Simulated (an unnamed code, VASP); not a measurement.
## Two plane-wave programs on CdF2

```
CELL_PARAMETERS angstrom
3.50418 0.00000 0.00000
-1.75209 3.03471 0.00000
0.00000 0.00000 28.25484
ATOMIC_POSITIONS crystal
Cd 0.00000 0.00000 0.31853
F 0.33333 0.66667 0.35316
F 0.66667 0.33333 0.28389
```

Alike in both runs: task single point; functional LDA; k mesh 12 × 12 × 1; no spin polarisation.

```csv
,VASP,unnamed code
version,VASP 6.6.1,unnamed code
potentials or method,"VASP PAW LDA potentials, release 64 (Cd, F)","plane waves, PAW"
plane-wave cutoff (eV),520,420
occupations,"gaussian, width 0.01 eV",fixed
valence electrons in the cell,26,34
```

The unnamed code gave:

```
gap on the k mesh at the Fermi level (eV) : 3.74
rms of the force components (eV/Å)        : 0.149
```

Question: Which values does VASP return?

Answer: gap on the k mesh at the Fermi level (eV): 3.73; rms of the force components (eV/Å): 0.105.

LDA's correlation is that of Perdew and Zunger in VASP and of Perdew and Wang (1992) in the unnamed code. Atom by atom the forces differ by 0.044 eV/Å (rms over components). VASP's potentials hold 26 valence electrons a cell and the unnamed code's 34, so a difference there can come from the potentials and not from the codes. The unnamed code's warnings: xc potential rough in thin density.

Run times:

- unnamed code: 4.2 s of wall time on 2 threads of an AMD EPYC 7R13 (Zen 3), started by `dft run input.yaml --threads 2 --pin off --max-ram 29491MiB --backend cpu --events-out ev --progress --plain --runs-dir out`.

Each run was timed once on a shared host, so it is rough. A run may also have computed things that aren't shown. The unnamed code was a development build. These times show the scale of the cost.
